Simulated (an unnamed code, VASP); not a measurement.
Two plane-wave programs on Al2InN3

INCAR

```
  PREC = Accurate
  ENCUT = 600
  EDIFF = 1E-7
  ISMEAR = 0
  SIGMA = 0.15
  LREAL = False
  LASPH = True
  NELM = 120
  ALGO = Normal
  ISIF = 3
  LWAVE = False
  LCHARG = False
  GGA = PE
  IBRION = 2
  NSW = 36
  EDIFFG = -0.08
  GGA_COMPAT = False
  NELMIN = 4
```

KPOINTS

```
Automatic mesh
0
Gamma
  3 3 4
```

The input POSCAR:

```
Al2InN3
1.0
    2.9071736400     -4.4332170400      0.0000000000
    2.9071736400      4.4332170400      0.0000000000
    0.0000000000      0.0000000000      2.8937914000
Al In N
2 1 3
Direct
    0.2156325000      0.7843675000      0.0000000000
    0.7843675000      0.2156325000      0.0000000000
    0.5000000000      0.5000000000      0.0000000000
    0.0000000000      0.0000000000      0.0000000000
    0.5000000000      0.0000000000      0.5000000000
    0.0000000000      0.5000000000      0.5000000000
```

Input for the unnamed code:

```yaml
crystal:
  lattice:
    - [2.90717364, -4.43321704, 0.0]
    - [2.90717364, 4.43321704, 0.0]
    - [0.0, 0.0, 2.8937914]
  atoms:
    - { symbol: Al, position: [0.2156325, 0.7843675, 0.0] }
    - { symbol: Al, position: [0.7843675, 0.2156325, 0.0] }
    - { symbol: In, position: [0.5, 0.5, 0.0] }
    - { symbol: "N", position: [0.0, 0.0, 0.0] }
    - { symbol: "N", position: [0.5, 0.0, 0.5] }
    - { symbol: "N", position: [0.0, 0.5, 0.5] }
basis:
  ecutwfc: 420
kpoints:
  mp_grid: { grid: [3, 3, 4] }
hamiltonian:
  xc: pbe
scf:
  occupations: { method: gaussian, width: 0.15 }
  lower_state_search: "off"
output:
  forces: true
  stress: true
  eigenvalues: true
relax:
  adjacent_minimum: "off"
  f_tol: 0.08
  max_steps: 16
  cell: { stress_tol: 0.8 }
```

Alike in both runs: task relaxation of cell and atoms; functional PBE; k mesh 3 × 3 × 4; occupations gaussian, width 0.15 eV; no spin polarisation.

|  | VASP | unnamed code |
| --- | --- | --- |
| version | VASP 6.6.1 | unnamed code |
| potentials or method | VASP PAW PBE potentials, release 64 (Al, In_d, N) | scalar-relativistic, plane waves, PAW |
| plane-wave cutoff (eV) | 600 | 420 |
| valence electrons in the cell | 34 | 34 |

|  | VASP | unnamed code | unnamed code less VASP |
| --- | --- | --- | --- |
| gap on the k mesh at the Fermi level, each at its own relaxed structure (eV) | none | none | - |
| relaxed volume (Å³/atom) | 11.75 | 11.79 | +0.032 |
| relaxed length of the cell vector where the two differ most in proportion (Å) | 5.636 | 5.643 | +0.0065 |

A gap of «none» marks a metal or a gap that the smearing closes.

The k mesh is coarse, so the values compare programs but aren't converged.

Cost of the runs:

- unnamed code: 20 s of wall time on 1 thread of an Intel Xeon at 2.3 GHz, started by `dft run input.yaml --threads 1 --pin off --max-ram 2304MiB --backend cpu --events-out ev --progress --plain --runs-dir out`.

Each run was timed once on a host shared with other jobs, which can slow it. The unnamed code's time covers its whole relaxation, of 9 steps. The unnamed code was a development build.
